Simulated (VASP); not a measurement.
**Zn: single point with PBE**

The system is Zn, a slab with vacuum.

```
CELL_PARAMETERS angstrom
2.81032 0.00000 0.00000
-1.40516 2.43380 0.00000
0.00000 0.00000 16.00000
ATOMIC_POSITIONS crystal
Zn 0.00000 0.00000 0.50000
```

This cell differs from its parent crystal: plane stretched by 1.1.

```
Program                : VASP 6.6.1
Task                   : single point
Functional             : PBE
Potentials or basis    : VASP PAW PBE potentials, release 64 (Zn)
Cutoff                 : 400 eV
k mesh                 : 12 × 12 × 1
Occupations            : fermi-dirac, width 0.03 eV
Spin                   : no spin polarisation
Dipole correction      : yes
Further INCAR settings : ALGO = Normal; EDIFF = 1e-06; NBANDS = 12; NELMDL = -8
```

| Quantity | Value |
| --- | --- |
| Band gap on the k mesh | zero (bands 6 and 7 overlap by 2.47 eV) |

Levels at points of the mesh, in eV from the Fermi level:
```
           k point  band 2  band 3  band 4  band 5  band 6  band 7  band 8  band 9  band 10  band 11
(0.00, 0.00, 0.00)   -7.29   -7.29   -6.99   -6.99   -6.46   -0.63    3.05    3.92     4.25     6.45
(0.50, 0.00, 0.00)   -7.46   -7.08   -7.06   -6.73   -0.62    0.14    5.07    7.21     9.28     9.41
```

Wall time 12 s on 1 thread of Intel Xeon 8481C (shared host), peak memory 0.18 GiB.

Caveat: the cell differs from its parent crystal (plane stretched by 1.1).
